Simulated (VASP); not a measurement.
Hf8CO, 10 atoms in the cell. The cell holds a slab with vacuum, 10 atoms: a = 6.342 Å, b = 5.017 Å, c = 22.217 Å, α = 90.00°, β = 90.00°, γ = 90.00°. 

```yaml
Program: VASP 6.6.1
Task: single point
Functional: PBE
Dispersion: D3(BJ)
Potentials_or_basis: VASP PAW PBE potentials, release 64 (Hf_pv, O, C)
Cutoff: 520 eV
k_mesh: 4 × 6 × 1
Occupations: gaussian, width 0.1 eV
Spin: no spin polarisation
Dipole_correction: yes
Further_INCAR_settings: ALGO = Normal; EDIFF = 1e-06; NBANDS = 56
```

Potentials or basis: VASP PAW PBE potentials, release 64 (Hf_pv, O, C).

Run with:

```sh
$ cat potpaw_PBE.64/Hf_pv/POTCAR potpaw_PBE.64/O/POTCAR potpaw_PBE.64/C/POTCAR > POTCAR
$ mpirun -np 1 vasp_std > vasp.out
```

Hardware: 1 thread of Intel(R) Xeon(R) Platinum 8259CL CPU @ 2.50GHz (Skylake/Cascade Lake), on a shared host.

Task: How long does it take, and how much memory?

Result: Run time: 32 min on 1 thread of Intel(R) Xeon(R) Platinum 8259CL CPU @ 2.50GHz (Skylake/Cascade Lake) (shared host), peak memory 0.92 GiB. Counts: scf iterations 30, k points 14.
